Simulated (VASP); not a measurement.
# Al16H (a cell with a defect) in VASP: single point with PBE

Aim: the single point of Al16H (a cell with a defect) with PBE.

Program: VASP 6.6.1. These are calculated values, not measurements. Logs are shortened: lines on timing, memory, paths and dates and some standing lists are left out, and cuts for length are marked.

**1. The cell of the first run**

The cell holds a defect, 17 atoms: a = 6.996 Å, b = 6.996 Å, c = 6.996 Å, α = 109.47°, β = 109.47°, γ = 109.47°.

**2. Single point, PBE**

Contents of INCAR:

```
SYSTEM = Al16H
ALGO     = Normal         ! electronic algorithm
EDIFF    = 1E-6           ! SCF threshold, eV
ENCUT    = 400            ! plane-wave cutoff, eV
GGA      = PE             ! functional
GGA_COMPAT= .FALSE.      
ISIF     = 2              ! what is computed and relaxed
ISMEAR   = 1              ! smearing method
LASPH    = .TRUE.         ! aspherical terms in the spheres
LCHARG   = .TRUE.         ! write CHGCAR
LELF     = .TRUE.         ! ELF
LREAL    = .FALSE.        ! projectors in reciprocal space
LVHAR    = .TRUE.       
LWAVE    = .FALSE.        ! write WAVECAR
NBANDS   = 38             ! bands
NELM     = 120            ! most SCF steps
PREC     = Accurate       ! precision mode
SIGMA    = 0.1            ! smearing width, eV
```

Contents of KPOINTS:

```
k-points
0
G
  3 3 3
  0 0 0
```

Contents of POSCAR:

```
Al16H
1.0
   -4.0389296000      4.0389296000      4.0389296000
    4.0389296000     -4.0389296000      4.0389296000
    4.0389296000      4.0389296000     -4.0389296000
Al H
16 1
Direct
   -0.0017613578     -0.0163558186     -0.0025697403
   -0.0017701472      0.2493707739      0.7316323364
   -0.0017920590      0.4998668459      0.4929261456
   -0.0017802984      0.7448567561      0.2479118477
    0.2432213723     -0.0011655316      0.7469529798
    0.2487279055      0.2493330164      0.4929885383
    0.2640225519      0.5151790712      0.2632215971
    0.2487669010      0.7449156826     -0.0025670168
    0.5027119066      0.0043521432      0.5019456145
    0.4936689166      0.2492676525      0.2478912977
    0.4937550781      0.4999479317     -0.0025277737
    0.5027775181      0.7538579033      0.7523911781
    0.7478188033     -0.0011243078      0.2424963040
    0.7324448042      0.2493665648     -0.0025652836
    0.7477026834      0.4943824720      0.7469294587
    0.7531662597      0.7537727323      0.5019336064
   -0.0017184008      0.2496018995     -0.0025019005
```

Potentials or basis: VASP PAW PBE potentials, release 64 (Al, H).

Command:

```sh
$ cat potpaw_PBE.64/Al/POTCAR potpaw_PBE.64/H/POTCAR > POTCAR
$ mpirun -np 1 vasp_std > vasp.out
```

OUTCAR:

```text
SYSTEM = Al16H
   EDIFF = 1E-6
   ENCUT = 400
   GGA = PE
   ISIF = 2
   ISMEAR = 1
   LASPH = .TRUE.
   LREAL = .FALSE.
   NELM = 120
   PREC = Accurate

 ion  position               nearest neighbor table
   1  0.998  0.984  0.997-  17 1.86   8 2.79  15 2.80   4 2.80  10 2.83   5 2.83  12 2.83  13 2.83
                            16 2.83   6 2.83  14 3.04   2 3.04   7 3.04
   2  0.998  0.249  0.732-  17 1.86  13 2.79   6 2.79   3 2.79   9 2.83  11 2.83   5 2.83  15 2.83
                             8 2.83  16 2.83   1 3.04  14 3.04   7 3.04
   3  0.998  0.500  0.493-   2 2.79   4 2.80  14 2.83   7 2.83  16 2.85   5 2.85  13 2.86   6 2.86
                             8 2.88  15 2.88  10 2.88  12 2.88
   4  0.998  0.745  0.248-   1 2.80   3 2.80   7 2.83  14 2.83   5 2.85  16 2.85  15 2.86   8 2.86
                            13 2.88  11 2.88   6 2.88   9 2.88
   5  0.243  0.999  0.747-  14 2.79  16 2.80   1 2.83   2 2.83   3 2.85   4 2.85  10 2.86  11 2.86
                             8 2.88   6 2.88   9 2.88  12 2.88
   6  0.249  0.249  0.493-   2 2.79  10 2.80   1 2.83   7 2.83   9 2.85  15 2.85  13 2.86   3 2.86
                             5 2.88   4 2.88  11 2.88  12 2.88
   7  0.264  0.515  0.263-  17 1.86  16 2.79  12 2.79   9 2.79  11 2.83   4 2.83   3 2.83   8 2.83
                            10 2.83   6 2.83   1 3.04  14 3.04   2 3.04
   8  0.249  0.745  0.997-   1 2.79  11 2.80   7 2.83   2 2.83  13 2.85  12 2.85   4 2.86  15 2.86
                            10 2.88   5 2.88   3 2.88   9 2.88
   9  0.503  0.004  0.502-   7 2.79  15 2.80  14 2.83   2 2.83   6 2.85  10 2.85  12 2.86  16 2.86
                             4 2.88   5 2.88   8 2.88  13 2.88
  10  0.494  0.249  0.248-  14 2.79   6 2.80   1 2.83   7 2.83   9 2.85  15 2.85   5 2.86  11 2.86
                             8 2.88  16 2.88   3 2.88  13 2.88
  11  0.494  0.500  0.997-  14 2.80   8 2.80   7 2.83   2 2.83  13 2.85  12 2.85  10 2.86   5 2.86
                            16 2.88   4 2.88   6 2.88  15 2.88
  12  0.503  0.754  0.752-   7 2.79  13 2.80   1 2.83  14 2.83  11 2.85   8 2.85  16 2.86   9 2.86
                            15 2.88   6 2.88   5 2.88   3 2.88
  13  0.748  0.999  0.242-   2 2.79  12 2.80   1 2.83  14 2.83  11 2.85   8 2.85   6 2.86   3 2.86
                             4 2.88  16 2.88  10 2.88   9 2.88
  14  0.732  0.249  0.997-  17 1.86   5 2.79  10 2.79  11 2.80   9 2.83   4 2.83   3 2.83  12 2.83
                            15 2.83  13 2.83   1 3.04   7 3.04   2 3.04
  15  0.748  0.494  0.747-   1 2.80   9 2.80  14 2.83   2 2.83   6 2.85  10 2.85   4 2.86   8 2.86
                            16 2.88  12 2.88  11 2.88   3 2.88
  16  0.753  0.754  0.502-   7 2.79   5 2.80   1 2.83   2 2.83   3 2.85   4 2.85  12 2.86   9 2.86
                            15 2.88  11 2.88  10 2.88  13 2.88
  17  0.998  0.250  0.997-   7 1.86  14 1.86   2 1.86   1 1.86

  LATTYP: Found a body centered cubic cell.
 ALAT       =     8.0778592000

  Lattice vectors:

 A1 = (  -4.0389296000,   4.0389296000,   4.0389296000)
 A2 = (   4.0389296000,  -4.0389296000,   4.0389296000)
 A3 = (   4.0389296000,   4.0389296000,  -4.0389296000)

Analysis of symmetry for initial positions (statically):
=====================================================================
 Subroutine PRICEL returns:
 Original cell was already a primitive cell.

 Routine SETGRP: Setting up the symmetry group for a
 body centered cubic supercell.

 Subroutine GETGRP returns: Found  1 space group operations
 (whereof  1 operations were pure point group operations)
 out of a pool of 48 trial point group operations.

The static configuration has the point symmetry C_1 .

Analysis of symmetry for dynamics (positions and initial velocities):
=====================================================================
 Subroutine PRICEL returns:
 Original cell was already a primitive cell.

 Routine SETGRP: Setting up the symmetry group for a
 body centered cubic supercell.

 Subroutine GETGRP returns: Found  1 space group operations
 (whereof  1 operations were pure point group operations)
 out of a pool of 48 trial point group operations.

The dynamic configuration has the point symmetry C_1 .

 Subroutine INISYM returns: Found  1 space group operations
 (whereof  1 operations are pure point group operations),
 and found     1 'primitive' translations

----------------------------------------------------------------------------------------

                                     Primitive cell

  volume of cell :     263.5475

  direct lattice vectors                    reciprocal lattice vectors
    -4.038929600  4.038929600  4.038929600     0.000000000  0.123795176  0.123795176
     4.038929600 -4.038929600  4.038929600     0.123795176  0.000000000  0.123795176
     4.038929600  4.038929600 -4.038929600     0.123795176  0.123795176  0.000000000

  length of vectors
     6.995631275  6.995631275  6.995631275     0.175072817  0.175072817  0.175072817

  position of ions in fractional coordinates (direct lattice)
     0.998238642  0.983644181  0.997430260
     0.998229853  0.249370774  0.731632336
     0.998207941  0.499866846  0.492926146
     0.998219702  0.744856756  0.247911848
     0.243221372  0.998834468  0.746952980
     0.248727905  0.249333016  0.492988538
[... 9 lines left out ...]
     0.753166260  0.753772732  0.501933606
     0.998281599  0.249601899  0.997498099

  ion indices of the primitive-cell ions
   primitive index   ion index
                 1           1
                 2           2
                 3           3
                 4           4
                 5           5
                 6           6
[... 9 lines left out ...]
                16          16
                17          17

----------------------------------------------------------------------------------------

 KPOINTS: k-points

Automatic generation of k-mesh.
 Grid dimensions read from file:
 generate k-points for:    3    3    3

 Generating k-lattice:

  Cartesian coordinates                     Fractional coordinates (reciprocal lattice)
     0.000000000  0.041265059  0.041265059     0.333333333  0.000000000  0.000000000
     0.041265059  0.000000000  0.041265059     0.000000000  0.333333333  0.000000000
     0.041265059  0.041265059  0.000000000     0.000000000  0.000000000  0.333333333

  Length of vectors
     0.058357606  0.058357606  0.058357606

  Shift w.r.t. Gamma in fractional coordinates (k-lattice)
     0.000000000  0.000000000  0.000000000

 Subroutine IBZKPT returns following result:
 ===========================================

 Found     14 irreducible k-points:

 Following reciprocal coordinates:
            Coordinates               Weight
  0.000000  0.000000  0.000000      1.000000
  0.333333  0.000000  0.000000      2.000000
  0.000000  0.333333  0.000000      2.000000
  0.000000  0.000000  0.333333      2.000000
  0.333333  0.000000 -0.333333      2.000000
  0.333333 -0.333333  0.000000      2.000000
  0.000000  0.333333 -0.333333      2.000000
  0.333333  0.333333  0.000000      2.000000
  0.000000  0.333333  0.333333      2.000000
  0.333333  0.000000  0.333333      2.000000
 -0.333333 -0.333333 -0.333333      2.000000
 -0.333333  0.333333  0.333333      2.000000
  0.333333 -0.333333  0.333333      2.000000
  0.333333  0.333333 -0.333333      2.000000
   k-points           NKPTS =     14   k-points in BZ     NKDIM =     14   number of bands    NBANDS=     38
   number of dos      NEDOS =    301   number of ions     NIONS =     17
   total plane-waves  NPLWV = 110592
   dimension x,y,z NGX =    48 NGY =   48 NGZ =   48
   dimension x,y,z NGXF=    96 NGYF=   96 NGZF=   96
   ions per type =              16   1
   NGX,Y,Z   is equivalent  to a cutoff of  11.41, 11.41, 11.41 a.u.
   NGXF,Y,Z  is equivalent  to a cutoff of  22.81, 22.81, 22.81 a.u.
 SYSTEM =  Al16H
   PREC   = accura    normal or accurate (medium, high low for compatibility)
   ISTART =      0    job   : 0-new  1-cont  2-samecut
   ICHARG =      2    charge: 1-file 2-atom 10-const
   ISPIN  =      1    spin polarized calculation?
   LNONCOLLINEAR =      F non collinear calculations
   LSORBIT =      F    spin-orbit coupling
   LASPH  =      T    aspherical Exc in radial PAW
   ENCUT  =  400.0 eV  29.40 Ry    5.42 a.u.  11.41 11.41 11.41*2*pi/ulx,y,z
   NELM   =    120;   NELMIN=  2; NELMDL= -5     # of ELM steps
   EDIFF  = 0.1E-05   stopping-criterion for ELM
   LREAL  =      F    real-space projection
   EDIFFG = 0.1E-04   stopping-criterion for IOM
   NSW    =      0    number of steps for IOM
   IBRION =     -1    ionic relax: 0-MD 1-quasi-New 2-CG
   NFREE  =      0    steps in history (QN), initial steepest desc. (CG)
   ISIF   =      2    stress and relaxation
   ISYM   =      2    0-nonsym 1-usesym 2-fastsym
   POTIM  = 0.5000    time-step for ionic-motion
   TEBEG  =    0.0;   TEEND  =   0.0 temperature during run
   PSTRESS=    0.0 pullay stress
   NELECT =      49.0000    total number of electrons
   NUPDOWN=      -1.0000    fix difference up-down
   EMIN   =  10.00;   EMAX   =-10.00  energy-range for DOS
   EFERMI =   0.00;   METHOD = LEGACY
   ISMEAR =     1;   SIGMA  =   0.10  broadening in eV -4-tet -1-fermi 0-gaus
   EFERMI_NEDOS =   21; number of points for ismear=-14 and -15
   IALGO  =     38    algorithm
   IMIX   =      4    mixing-type and parameters
     AMIX     =   0.40;   BMIX     =  1.00
     AMIX_MAG =   1.60;   BMIX_MAG =  1.00
  volume/ion in A,a.u.               =      15.50       104.62
  Fermi-wavevector in a.u.,A,eV,Ry     =   0.934374  1.765710 11.878622  0.873054
  Thomas-Fermi vector in A             =   2.061172
   LORBIT       =      0    0 simple, 1 ext, 2 COOP (PROOUT), +10 PAW based schemes
   GGA     = PE    functional components
   LHFCALC =     F    Hartree Fock is set to
   AEXX    =    0.0000 exact exchange contribution
   IVDW    =     0    specifies the selected vdW correction
   LEPSILON=     F    determine dielectric tensor
   LRPA    =     F    only Hartree local field effects (RPA)
 non-spin polarized calculation
 Methfessel and Paxton  Order N= 1 SIGMA  =   0.10
  energy-cutoff  :      400.00
  volume of cell :      263.55
 maximum number of plane-waves:      4785
 NGX is ok and might be reduce to    48

 number of electron      48.9999999 magnetization

 Free energy of the ion-electron system (eV)
  ---------------------------------------------------
  ext. energy  EPLUGINS =         0.00000000
  ---------------------------------------------------
  free energy    TOTEN  =       -62.99168728 eV

  energy without entropy =      -62.98015776  energy(sigma->0) =      -62.98784411

 E-fermi :   8.4061     XC(G=0): -10.2430

 val. band max:        8.4005522753   @ k =   0.3333  -0.3333   0.0000
 cond. band min:       8.4255191805   @ k =   0.3333   0.0000   0.3333
 fundamental gap:      0.0249669052
 Fermi energy:         8.4061177637

 k-point     1 :       0.0000    0.0000    0.0000
  band No.  band energies     occupation
      1      -3.3341      2.00000
      2      -0.4489      2.00000
      3       1.2578      2.00000
      4       1.2582      2.00000
      5       1.2588      2.00000
      6       1.3159      2.00000
[... 28 lines left out ...]
     35      10.6720      0.00000
     36      10.6721      0.00000
[... 475 lines left out ...]
      5      -0.6042      2.00000
      6       0.6779      2.00000
[... 28 lines left out ...]
     35      10.8858      0.00000
     36      11.1317      0.00000
 [bands above 36 left out]

------------------------ aborting loop because EDIFF is reached ----------------------------------------

  FORCE on cell =-STRESS in cart. coord.  units (eV):
  Direction    XX          YY          ZZ          XY          YZ          ZX
  --------------------------------------------------------------------------------------
  -------------------------------------------------------------------------------------
  Total        2.1812068      2.1802582      2.1810925     -0.0024376      0.0014341      0.0006931
  in kB       13.2601546     13.2543875     13.2594594     -0.0148186      0.0087182      0.0042135
  external PRESSURE =      13.2580005 kB  Pullay stress =       0.0000000 kB

 VOLUME and BASIS-vectors are now :
 -----------------------------------------------------------------------------
  energy-cutoff  :      400.00
  volume of cell :      263.55
      direct lattice vectors                 reciprocal lattice vectors
    -4.038929600  4.038929600  4.038929600     0.000000000  0.123795176  0.123795176
     4.038929600 -4.038929600  4.038929600     0.123795176  0.000000000  0.123795176
     4.038929600  4.038929600 -4.038929600     0.123795176  0.123795176  0.000000000

 POSITION                                       TOTAL-FORCE (eV/Angst)
 -----------------------------------------------------------------------------------
      3.96960      4.08750      3.97613        -0.002663      0.003471     -0.003529
     -0.06958      5.97960      2.08396        -0.002895     -0.003002      0.002633
     -0.02187      4.00366      4.05972        -0.001098     -0.003461      0.004012
     -0.02202      2.02461      6.03886        -0.000274      0.003912     -0.003763
      6.06876     -0.03498      1.99969         0.001094     -0.004357     -0.003047
      1.99359      1.98870      0.02049        -0.004505     -0.002103      0.005211
[... 9 lines left out ...]
      2.02972      2.02482      4.05915         0.000957      0.004018      0.006492
      1.00496      7.05269      1.01129        -0.001414      0.000229     -0.000693
 -----------------------------------------------------------------------------------
    total drift:                               -0.000026     -0.000068      0.000007

  FREE ENERGIE OF THE ION-ELECTRON SYSTEM (eV)
  ---------------------------------------------------
  free  energy   TOTEN  =       -62.9916872796 eV

  energy  without entropy=      -62.9801577591  energy(sigma->0) =      -62.98784411
```

It took 3.2 min on 1 thread of Intel Xeon 8481C, shared host; peak memory 0.33 GiB.

Results:

| Item | Value |
| --- | --- |
| Free energy | -62.9917 eV |
| Pressure | 1.3 GPa |
| Largest force | 0.008 eV/Å |
| Band gap on the k mesh | zero (an odd number of electrons rules out a gap without spin polarisation) |

Forces on the atoms (eV/Å):
```
Al  -0.003  0.003 -0.004
Al  -0.003 -0.003  0.003
Al  -0.001 -0.003  0.004
Al   0.000  0.004 -0.004
Al   0.001 -0.004 -0.003
Al  -0.005 -0.002  0.005
Al   0.003  0.004  0.002
Al  -0.004  0.004 -0.002
Al   0.004  0.001  0.005
Al   0.004 -0.001 -0.002
Al   0.002 -0.003 -0.002
Al   0.006  0.004 -0.001
Al  -0.004 -0.006  0.000
Al   0.004 -0.004 -0.004
Al  -0.005  0.002 -0.004
Al   0.001  0.004  0.006
H   -0.001  0.000 -0.001
```

Caveat: the k points lie up to 0.37 Å⁻¹ apart, too coarse for converged energies and pressures of a metal.

The gap in the log of VASP goes by the Fermi energy; the results here count the filled bands.